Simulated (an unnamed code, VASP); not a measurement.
# One calculation of Zn4S, two programs

```xyz
5
Lattice="-3.0153 3.0153 3.0153 3.0153 -3.0153 3.0153 3.0153 3.0153 -3.0153" Properties=species:S:1:pos:R:3 pbc="T T T"
Zn    2.2503    2.2503   -2.2503
Zn   -2.2503    2.2503    2.2503
Zn    2.2503   -2.2503    2.2503
Zn    0.7649    0.7649    0.7649
S     0.0000    0.0000    0.0000
```

Change from the starting cell: species swapped into the H4C type (I-43m, No. 217).

Alike in both runs: task relaxation of cell and atoms; functional PBE; k mesh 4 × 4 × 4; occupations gaussian, width 0.1 eV; no spin polarisation.

```csv
,VASP,unnamed code
version,VASP 6.6.1,unnamed code
potentials or method,"VASP PAW PBE potentials, release 64 (Zn, S)","scalar-relativistic, plane waves, PAW"
plane-wave cutoff (eV),550,420
valence electrons in the cell,54,54
```

```csv
,VASP,unnamed code,unnamed code less VASP
"gap on the k mesh at the Fermi level, each at its own relaxed structure (eV)",none,none,-
relaxed volume (Å³/atom),19.50,19.52,+0.017
relaxed length of the cell vector where the two differ most in proportion (Å),5.022,5.024,+0.0015
```

A gap of «none» marks a metal or a gap that the smearing closes.

The k mesh is coarse, so the values compare programs but aren't converged.

Run times:

- unnamed code: 41 s of wall time on 1 thread of an Intel Xeon at 2.7 GHz, started by `dft run input.yaml --threads 1 --pin off --max-ram 2560MiB --backend cpu --events-out ev --progress --plain --runs-dir out`.

Each run was timed once on a host shared with other jobs, which can slow it. The unnamed code's time covers its whole relaxation, of 11 steps. The unnamed code was a development build. These times show the scale of the cost.
